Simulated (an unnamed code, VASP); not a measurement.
**One calculation of MnS, two programs**

File INCAR:

```
SYSTEM = MnS
PREC     = Accurate       ! precision mode
ENCUT    = 520            ! plane-wave cutoff, eV
EDIFF    = 1E-8           ! SCF threshold, eV
ISMEAR   = -1             ! smearing method
SIGMA    = 0.03           ! smearing width, eV
LREAL    = .FALSE.        ! projectors in reciprocal space
LASPH    = .TRUE.         ! aspherical terms in the spheres
NELM     = 150            ! most SCF steps
ALGO     = Normal         ! electronic algorithm
ISIF     = 2              ! what is computed and relaxed
LWAVE    = .FALSE.        ! write WAVECAR
LCHARG   = .FALSE.        ! write CHGCAR
ISPIN    = 2              ! spin polarisation
MAGMOM   = 4 0            ! initial moments
LORBIT   = 11             ! projections on sites
LMAXMIX  = 4              ! l up to which the mixer works
GGA      = PE             ! functional
LEFG     = .TRUE.       
NBANDS   = 20             ! bands
```

Contents of KPOINTS:

```
Automatic mesh
0
G
  10 10 10
  0 0 0
```

File POSCAR:

```
MnS
1.0
    0.0000000000      2.7621575232      2.7621575232
    2.7621575232      0.0000000000      2.7621575232
    2.7621575232      2.7621575232      0.0000000000
Mn S
1 1
Direct
    0.0000000000      0.0000000000      0.0000000000
    0.7500000000      0.7500000000      0.7500000000
```

Input for the unnamed code:

```yaml
crystal:
  lattice:
    - [0.0, 2.7621575232, 2.7621575232]
    - [2.7621575232, 0.0, 2.7621575232]
    - [2.7621575232, 2.7621575232, 0.0]
  atoms:
    - { symbol: Mn, position: [0.0, 0.0, 0.0], spin: 4.0 }
    - { symbol: S, position: [0.75, 0.75, 0.75] }
magnetization:
  spin_polarized: true
kpoints:
  mp_grid: { grid: [10, 10, 10] }
scf:
  occupations: { method: fermi_dirac, width: 0.03 }
hamiltonian:
  xc: pbe
  pseudopotentials: { kind: all_electron, datasets: crystal }
output:
  forces: true
  stress: true
  eigenvalues: true
  efg: { contact_densities: true }
```

Change from the starting cell: volume scaled by 0.96, crystal datasets.

Alike in both runs: task electric field gradients; functional PBE; k mesh 10 × 10 × 10; occupations fermi-dirac, width 0.03 eV; collinear spin.

|  | VASP | unnamed code |
| --- | --- | --- |
| version | VASP 6.6.1 | unnamed code |
| potentials or method | VASP PAW PBE potentials, release 64 (Mn_pv, S), cutoff 520 eV | all-electron PAW with datasets made for the crystal, scalar-relativistic |

|  | VASP | unnamed code | unnamed code less VASP |
| --- | --- | --- | --- |
| pressure (GPa) | 2.9 | 2.8 | -0.03 |
| net moment per atom (μB) | 2.40 | 2.40 | 0.000 |
| size of the moment on the site where the two differ most (μB) | 4.24 | 4.06 | -0.182 |

Site moments also hang on the region over which each program counts them. The unnamed code ran all-electron here, and VASP with PAW potentials.
